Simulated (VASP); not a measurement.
# Si (P6_3/mmc) in VASP: single point with r2SCAN

Aim: the single point of Si with r2SCAN.

Everything below comes from runs of VASP 6.6.1. Logs are shortened: lines on timing, memory, paths and dates and some standing lists are left out, and cuts for length are marked.

### 1 The cell of the first run

The structure is hexagonal, space group P6_3/mmc (No. 194). Conventional cell: a = 3.870 Å, b = 3.870 Å, c = 6.322 Å, α = 90.00°, β = 90.00°, γ = 120.00°. Within 3.1 Å of Si (site symmetry 3m) lie 4 Si at 2.37 Å.

This isn't the form of Si at room conditions, which is diamond.

### 2 Single point, r2SCAN

Input file POSCAR:

```
Si
1.0
    3.8703651151      0.0000000000      0.0000000000
   -1.9351825575      3.3518345116      0.0000000000
    0.0000000000      0.0000000000      6.3215319738
Si
4
Direct
    0.3333333333      0.6666666667     -0.0007501204
    0.6666666667      0.3333333333      0.4992498796
    0.3333333333      0.6666666667      0.3747501204
    0.6666666667      0.3333333333      0.8747501204
```

Input file INCAR.step1:

```
ALGO = Normal
EDIFF = 1E-5
ENCUT = 550
GGA = PE
GGA_COMPAT = F
ISMEAR = 0
LASPH = T
LCHARG = F
LREAL = F
LWAVE = T
NBANDS = 16
NELM = 120
PREC = Accurate
SIGMA = 0.01
```

Input file INCAR.step2:

```
ALGO = Normal
EDIFF = 1E-6
ENCUT = 550
GGA_COMPAT = F
ISIF = 2
ISMEAR = 0
ISTART = 1
LASPH = T
LCHARG = F
LMIXTAU = T
LREAL = F
LWAVE = F
METAGGA = R2SCAN
NBANDS = 16
NELM = 120
PREC = Accurate
SIGMA = 0.01
```

Input file KPOINTS:

```
k-points
0
Gamma
  9 9 4
```

Potentials or basis: VASP PAW PBE potentials, release 64 (Si).

On the command line:

```console
cat potpaw_PBE.64/Si/POTCAR > POTCAR
cp INCAR.step1 INCAR
mpirun -np 1 vasp_std > vasp.out
cp INCAR.step2 INCAR
mpirun -np 1 vasp_std > vasp.out
```

OUTCAR:

```text
EDIFF = 1E-6
   ENCUT = 550
   ISIF = 2
   ISMEAR = 0
   ISTART = 1
   LASPH = T
   LREAL = F
   METAGGA = R2SCAN
   NELM = 120
   PREC = Accurate

 ion  position               nearest neighbor table
   1  0.333  0.667  0.999-   4 2.37   4 2.37   4 2.37   3 2.37
   2  0.667  0.333  0.499-   3 2.37   3 2.37   3 2.37   4 2.37
   3  0.333  0.667  0.375-   2 2.37   2 2.37   2 2.37   1 2.37
   4  0.667  0.333  0.875-   1 2.37   1 2.37   1 2.37   2 2.37

  LATTYP: Found a hexagonal cell.
 ALAT       =     3.8703651151
 C/A-ratio  =     1.6333166990

  Lattice vectors:

 A1 = (   3.8703651151,   0.0000000000,   0.0000000000)
 A2 = (  -1.9351825575,   3.3518345116,   0.0000000000)
 A3 = (   0.0000000000,   0.0000000000,   6.3215319738)

Analysis of symmetry for initial positions (statically):
=====================================================================
 Subroutine PRICEL returns:
 Original cell was already a primitive cell.

 Routine SETGRP: Setting up the symmetry group for a
 hexagonal supercell.

 Subroutine GETGRP returns: Found 24 space group operations
 (whereof  6 operations were pure point group operations)
 out of a pool of 24 trial point group operations.

The static configuration has the point symmetry C_3v.
 The point group associated with its full space group is D_6h.

Analysis of symmetry for dynamics (positions and initial velocities):
=====================================================================
 Subroutine PRICEL returns:
 Original cell was already a primitive cell.

 Routine SETGRP: Setting up the symmetry group for a
 hexagonal supercell.

 Subroutine GETGRP returns: Found 24 space group operations
 (whereof  6 operations were pure point group operations)
 out of a pool of 24 trial point group operations.

The dynamic configuration has the point symmetry C_3v.
 The point group associated with its full space group is D_6h.

 Subroutine INISYM returns: Found 24 space group operations
 (whereof  6 operations are pure point group operations),
 and found     1 'primitive' translations

----------------------------------------------------------------------------------------

                                     Primitive cell

  volume of cell :      82.0081

  direct lattice vectors                    reciprocal lattice vectors
     3.870365115  0.000000000  0.000000000     0.258373557  0.149172042  0.000000000
    -1.935182557  3.351834512  0.000000000     0.000000000  0.298344085  0.000000000
     0.000000000  0.000000000  6.321531974     0.000000000  0.000000000  0.158189503

  length of vectors
     3.870365115  3.870365115  6.321531974     0.298344085  0.298344085  0.158189503

  position of ions in fractional coordinates (direct lattice)
     0.333333333  0.666666667  0.999249880
     0.666666667  0.333333333  0.499249880
     0.333333333  0.666666667  0.374750120
     0.666666667  0.333333333  0.874750120

  ion indices of the primitive-cell ions
   primitive index   ion index
                 1           1
                 2           2
                 3           3
                 4           4

----------------------------------------------------------------------------------------

 KPOINTS: k-points

Automatic generation of k-mesh.
 Grid dimensions read from file:
 generate k-points for:    9    9    4

 Generating k-lattice:

  Cartesian coordinates                     Fractional coordinates (reciprocal lattice)
     0.028708173  0.016574671  0.000000000     0.111111111 -0.000000000  0.000000000
     0.000000000  0.033149343  0.000000000     0.000000000  0.111111111  0.000000000
     0.000000000  0.000000000  0.039547376     0.000000000  0.000000000  0.250000000

  Length of vectors
     0.033149343  0.033149343  0.039547376

  Shift w.r.t. Gamma in fractional coordinates (k-lattice)
     0.000000000  0.000000000  0.000000000

 Subroutine IBZKPT returns following result:
 ===========================================

 Found     36 irreducible k-points:

 Following reciprocal coordinates:
            Coordinates               Weight
  0.000000  0.000000  0.000000      1.000000
  0.111111  0.000000  0.000000      6.000000
  0.222222 -0.000000  0.000000      6.000000
  0.333333  0.000000  0.000000      6.000000
  0.444444 -0.000000  0.000000      6.000000
  0.111111  0.111111  0.000000      6.000000
[... 16 lines left out ...]
  0.333333  0.222222  0.250000     24.000000
  0.333333  0.333333  0.250000      4.000000
 [... further k-points ...]
   k-points           NKPTS =     36   k-points in BZ     NKDIM =     36   number of bands    NBANDS=     16
   number of dos      NEDOS =    301   number of ions     NIONS =      4
   total plane-waves  NPLWV =  43200
   dimension x,y,z NGX =    30 NGY =   30 NGZ =   48
   dimension x,y,z NGXF=    60 NGYF=   60 NGZF=   96
   ions per type =               4
   NGX,Y,Z   is equivalent  to a cutoff of  12.89, 12.89, 12.62 a.u.
   NGXF,Y,Z  is equivalent  to a cutoff of  25.77, 25.77, 25.25 a.u.
 SYSTEM =  unknown system
   PREC   = accura    normal or accurate (medium, high low for compatibility)
   ISTART =      1    job   : 0-new  1-cont  2-samecut
   ICHARG =      0    charge: 1-file 2-atom 10-const
   ISPIN  =      1    spin polarized calculation?
   LNONCOLLINEAR =      F non collinear calculations
   LSORBIT =      F    spin-orbit coupling
   LASPH  =      T    aspherical Exc in radial PAW
   ENCUT  =  550.0 eV  40.42 Ry    6.36 a.u.   7.40  7.40 12.09*2*pi/ulx,y,z
   NELM   =    120;   NELMIN=  2; NELMDL=  0     # of ELM steps
   EDIFF  = 0.1E-05   stopping-criterion for ELM
   LREAL  =      F    real-space projection
   EDIFFG = 0.1E-04   stopping-criterion for IOM
   NSW    =      0    number of steps for IOM
   IBRION =     -1    ionic relax: 0-MD 1-quasi-New 2-CG
   NFREE  =      0    steps in history (QN), initial steepest desc. (CG)
   ISIF   =      2    stress and relaxation
   ISYM   =      2    0-nonsym 1-usesym 2-fastsym
   POTIM  = 0.5000    time-step for ionic-motion
   TEBEG  =    0.0;   TEEND  =   0.0 temperature during run
   PSTRESS=    0.0 pullay stress
   NELECT =      16.0000    total number of electrons
   NUPDOWN=      -1.0000    fix difference up-down
   EMIN   =  10.00;   EMAX   =-10.00  energy-range for DOS
   EFERMI =   0.00;   METHOD = LEGACY
   ISMEAR =     0;   SIGMA  =   0.01  broadening in eV -4-tet -1-fermi 0-gaus
   EFERMI_NEDOS =   21; number of points for ismear=-14 and -15
   IALGO  =     38    algorithm
   IMIX   =      4    mixing-type and parameters
     AMIX     =   0.40;   BMIX     =  1.00
     AMIX_MAG =   1.60;   BMIX_MAG =  1.00
  volume/ion in A,a.u.               =      20.50       138.35
  Fermi-wavevector in a.u.,A,eV,Ry     =   0.949502  1.794299 12.266387  0.901554
  Thomas-Fermi vector in A             =   2.077791
   LORBIT       =      0    0 simple, 1 ext, 2 COOP (PROOUT), +10 PAW based schemes
   METAGGA = R2SCAN    functional components
   LHFCALC =     F    Hartree Fock is set to
   AEXX    =    0.0000 exact exchange contribution
   IVDW    =     0    specifies the selected vdW correction
   LEPSILON=     F    determine dielectric tensor
   LRPA    =     F    only Hartree local field effects (RPA)
 non-spin polarized calculation
 Gauss-broadening in eV      SIGMA  =   0.01
  energy-cutoff  :      550.00
  volume of cell :       82.01
 maximum number of plane-waves:      2428
 NGX is ok and might be reduce to    30

 number of electron      16.0000000 magnetization

 Free energy of the ion-electron system (eV)
  ---------------------------------------------------
  ext. energy  EPLUGINS =         0.00000000
  ---------------------------------------------------
  free energy    TOTEN  =       -35.03417780 eV

  energy without entropy =      -35.03417780  energy(sigma->0) =      -35.03417780

 E-fermi :   5.8291     XC(G=0):  -9.7555

 val. band max:        5.7334694507   @ k =   0.0000   0.0000   0.0000
 cond. band min:       6.3846556875   @ k =   0.4444  -0.0000   0.0000
 fundamental gap:      0.6511862368
 Fermi energy:         5.8291120599

 k-point     1 :       0.0000    0.0000    0.0000
  band No.  band energies     occupation
      1      -6.8746      2.00000
      2      -4.4539      2.00000
      3      -1.6498      2.00000
      4       4.1025      2.00000
      5       4.1025      2.00000
      6       5.4695      2.00000
[... 8 lines left out ...]
     15      10.1841      0.00000
     16      12.0004      0.00000

 k-point     2 :       0.1111    0.0000    0.0000
  band No.  band energies     occupation
      1      -6.7273      2.00000
      2      -4.3027      2.00000
      3      -1.5808      2.00000
      4       3.0373      2.00000
      5       3.8178      2.00000
      6       4.7233      2.00000
[... 8 lines left out ...]
     15      10.8356      0.00000
     16      11.2571      0.00000

 k-point     3 :       0.2222   -0.0000    0.0000
  band No.  band energies     occupation
      1      -6.2929      2.00000
      2      -3.8555      2.00000
      3      -1.4884      2.00000
      4       1.5040      2.00000
      5       2.9593      2.00000
      6       3.2757      2.00000
[... 8 lines left out ...]
     15      11.9173      0.00000
     16      12.1241      0.00000

 k-point     4 :       0.3333    0.0000    0.0000
  band No.  band energies     occupation
      1      -5.6055      2.00000
      2      -3.1406      2.00000
      3      -1.8760      2.00000
      4       0.7436      2.00000
      5       1.2436      2.00000
      6       2.8173      2.00000
[... 8 lines left out ...]
     15      13.1955      0.00000
     16      13.1955      0.00000

 k-point     5 :       0.4444   -0.0000    0.0000
  band No.  band energies     occupation
      1      -4.8254      2.00000
      2      -2.7809      2.00000
      3      -2.3084      2.00000
      4      -0.1111      2.00000
      5       0.9069      2.00000
      6       2.5691      2.00000
[... 8 lines left out ...]
     15      12.7396      0.00000
     16      14.3997      0.00000

 k-point     6 :       0.1111    0.1111    0.0000
  band No.  band energies     occupation
      1      -6.4361      2.00000
      2      -4.0032      2.00000
      3      -1.4933      2.00000
      4       1.9784      2.00000
      5       3.1657      2.00000
      6       3.5252      2.00000
[... 8 lines left out ...]
     15      10.7574      0.00000
     16      11.5956      0.00000
[... 267 lines left out ...]
 k-point    21 :       0.4444    0.1111    0.2500
  band No.  band energies     occupation
      1      -4.3418      2.00000
      2      -3.1916      2.00000
      3      -2.1224      2.00000
      4      -0.9252      2.00000
      5       1.6450      2.00000
      6       2.3722      2.00000
[... 8 lines left out ...]
     15      13.5832      0.00000
     16      14.9901      0.00000

 k-point    22 :       0.2222    0.2222    0.2500
  band No.  band energies     occupation
      1      -4.9975      2.00000
      2      -3.5071      2.00000
      3      -1.5083      2.00000
      4       0.2327      2.00000
      5       1.5959      2.00000
      6       1.7666      2.00000
[... 8 lines left out ...]
     15      11.3403      0.00000
     16      13.4887      0.00000

 k-point    23 :       0.3333    0.2222    0.2500
  band No.  band energies     occupation
      1      -4.2194      2.00000
      2      -3.1168      2.00000
      3      -1.9858      2.00000
      4      -0.8021      2.00000
      5       1.0319      2.00000
      6       2.2810      2.00000
[... 8 lines left out ...]
     15      12.8356      0.00000
     16      13.4502      0.00000

 k-point    24 :       0.3333    0.3333    0.2500
  band No.  band energies     occupation
      1      -3.5165      2.00000
      2      -3.5165      2.00000
      3      -1.4871      2.00000
      4      -1.4871      2.00000
      5       0.6337      2.00000
      6       1.9328      2.00000
[... 8 lines left out ...]
     15      12.9379      0.00000
     16      13.0198      0.00000

 [... further k-points ...]

------------------------ aborting loop because EDIFF is reached ----------------------------------------

  FORCE on cell =-STRESS in cart. coord.  units (eV):
  Direction    XX          YY          ZZ          XY          YZ          ZX
  --------------------------------------------------------------------------------------
  -------------------------------------------------------------------------------------
  Total       -1.2924361     -1.2924361     -0.1099534     -0.0000000      0.0000000      0.0000000
  in kB      -25.2500829    -25.2500829     -2.1481397     -0.0000000      0.0000000      0.0000000
  external PRESSURE =     -17.5494352 kB  Pullay stress =       0.0000000 kB

 VOLUME and BASIS-vectors are now :
 -----------------------------------------------------------------------------
  energy-cutoff  :      550.00
  volume of cell :       82.01
      direct lattice vectors                 reciprocal lattice vectors
     3.870365115  0.000000000  0.000000000     0.258373557  0.149172042  0.000000000
    -1.935182557  3.351834512  0.000000000     0.000000000  0.298344085  0.000000000
     0.000000000  0.000000000  6.321531974     0.000000000  0.000000000  0.158189503

 POSITION                                       TOTAL-FORCE (eV/Angst)
 -----------------------------------------------------------------------------------
     -0.00000      2.23456      6.31679         0.000000     -0.000000     -0.000029
      1.93518      1.11728      3.15602        -0.000000      0.000000     -0.000029
     -0.00000      2.23456      2.36899         0.000000      0.000000      0.000029
      1.93518      1.11728      5.52976        -0.000000      0.000000      0.000029
 -----------------------------------------------------------------------------------
    total drift:                               -0.000000      0.000000      0.000400

  FREE ENERGIE OF THE ION-ELECTRON SYSTEM (eV)
  ---------------------------------------------------
  free  energy   TOTEN  =       -35.0341777968 eV

  energy  without entropy=      -35.0341777968  energy(sigma->0) =      -35.03417780
```

Run time: 2.2 min. Hardware: 1 thread of Intel Xeon 8481C, shared host; peak memory 0.21 GiB.

Results:

```yaml
Free_energy: -35.0342 eV
Pressure: -1.8 GPa
Band_gap_on_the_k_mesh: 0.65 eV (least direct gap 1.19 eV)
```

Stress tensor (GPa, compression positive):
```
-2.53  0.00  0.00
 0.00 -2.53  0.00
 0.00  0.00 -0.21
```

Caveat: the PAW data sets were made with another functional, which shifts forces and pressure a little. A k mesh can miss the band edges.
